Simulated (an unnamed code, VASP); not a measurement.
One calculation of KAgF2, two programs

File INCAR:

```
ALGO = Normal
EDIFF = 1E-6
ENCUT = 600
GGA = PE
GGA_COMPAT = F
ISIF = 2
ISMEAR = 0
LASPH = T
LCHARG = F
LREAL = F
LWAVE = F
NBANDS = 25
NELM = 120
PREC = Accurate
SIGMA = 0.01
```

Contents of KPOINTS:

```
k-points
0
Gamma
  8 8 8
```

Contents of POSCAR:

```
KAgF2
1.0
    1.8256097584      1.0540162854      5.7317521599
   -1.8256097584      1.0540162854      5.7317521599
    0.0000000000     -2.1080325708      5.7317521599
K Ag F
1 1 2
Direct
    1.0000000000      0.0000000000      0.0000000000
    0.5000000000      0.5000000000      0.5000000000
    0.2438231099      0.2438231099      0.2438231099
    0.7561768901      0.7561768901      0.7561768901
```

Input for the unnamed code:

```yaml
crystal:
  lattice:
    - [1.8256097584, 1.0540162854, 5.7317521599]
    - [-1.8256097584, 1.0540162854, 5.7317521599]
    - [0.0, -2.1080325708, 5.7317521599]
  atoms:
    - { symbol: K, position: [1.0, 0.0, 0.0] }
    - { symbol: Ag, position: [0.5, 0.5, 0.5] }
    - { symbol: F, position: [0.2438231099, 0.2438231099, 0.2438231099] }
    - { symbol: F, position: [0.7561768901, 0.7561768901, 0.7561768901] }
kpoints:
  mp_grid: { grid: [8, 8, 8] }
  band_path:
    path:
      - [0.0, 0.0, 0.0]
      - [0.5, 0.5, 0.5]
      - [0.8107894579, 0.1892105421, 0.5]
      - [0.5, -0.1892105421, 0.1892105421]
      - [0.5, 0.0, 0.0]
      - [0.3446052711, -0.3446052711, 0.0]
      - [0.6553947289, 0.0, 0.3446052711]
      - [0.5, 0.0, 0.5]
      - [0.0, 0.0, 0.5]
    npoints: 1
hamiltonian:
  xc: pbe
scf:
  occupations: { method: fixed }
  n_extra_bands: 5
output:
  forces: true
  stress: true
  eigenvalues: true
```

Alike in both runs: task single point; functional PBE; k mesh 8 × 8 × 8; no spin polarisation.

|  | VASP | unnamed code |
| --- | --- | --- |
| version | VASP 6.6.1 | unnamed code |
| potentials or method | VASP PAW PBE potentials, release 64 (K_sv, Ag, F) | plane waves, PAW |
| plane-wave cutoff (eV) | 600 | 420 |
| occupations | gaussian, width 0.01 eV | fixed |
| valence electrons in the cell | 34 | 42 |

```tsv
	VASP	unnamed code	unnamed code less VASP
gap on the k mesh at the Fermi level (eV)	1.75	1.77	+0.019
pressure (GPa)	3.1	3.2	+0.12
traceless stress, the component that is largest in VASP (GPa)	-0.13	-0.15	-0.024
rms of the force components (eV/Å)	0.024	0.034	+0.0106
```

Atom by atom the forces differ by 0.011 eV/Å (rms over components). VASP's potentials hold 34 valence electrons a cell and the unnamed code's 42, so a difference there can come from the potentials and not from the codes.

How long it took:

- unnamed code: 3 s of wall time on 2 threads of an Arm Neoverse V2, started by `dft run input.yaml --threads 2 --pin off --max-ram 2764MiB --backend cpu --events-out ev --progress --plain --runs-dir out`.

Each time is that of a single run on a shared host, so it is rough. A run may also have computed things that aren't shown. The unnamed code was a development build.
